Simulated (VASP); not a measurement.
Input of a VASP 6.6.1 run:

Contents of INCAR:

```
PREC = Accurate
ENCUT = 600
EDIFF = 1E-6
ISMEAR = 0
SIGMA = 0.1
LREAL = F
LASPH = T
NELM = 200
ALGO = Normal
ISIF = 2
LWAVE = F
LCHARG = F
ISPIN = 2
MAGMOM = 4
LORBIT = 11
LMAXMIX = 4
GGA = PE
IVDW = 12
NBANDS = 14
GGA_COMPAT = F
```

File KPOINTS:

```
regular mesh
0
Gamma
  8 8 8
```

Contents of POSCAR:

```
Fe
1.0
   -1.4430000000      1.4430000000      1.4430000000
    1.4430000000     -1.4430000000      1.4430000000
    1.4430000000      1.4430000000     -1.4430000000
Fe
1
Direct
    0.0000000000      0.0000000000      0.0000000000
```

Potentials or basis: VASP PAW PBE potentials, release 64 (Fe).

The run is started by

```sh
$ cat potpaw_PBE.64/Fe/POTCAR > POTCAR
$ mpirun -np 1 vasp_std > vasp.out
```

**Question.** What does it give for the site moments?

**Answer.** Fe +2.37 μB.

**Question.** Predict the dispersion energy per atom.

**Answer.** -0.337 eV.

Caveat: the k points lie up to 0.38 Å⁻¹ apart.

Time and hardware: the PBE+D3(BJ) single point behind this took 12 s of wall time on one MPI rank of Intel Xeon 8481C. The host was shared, so the time is rough.
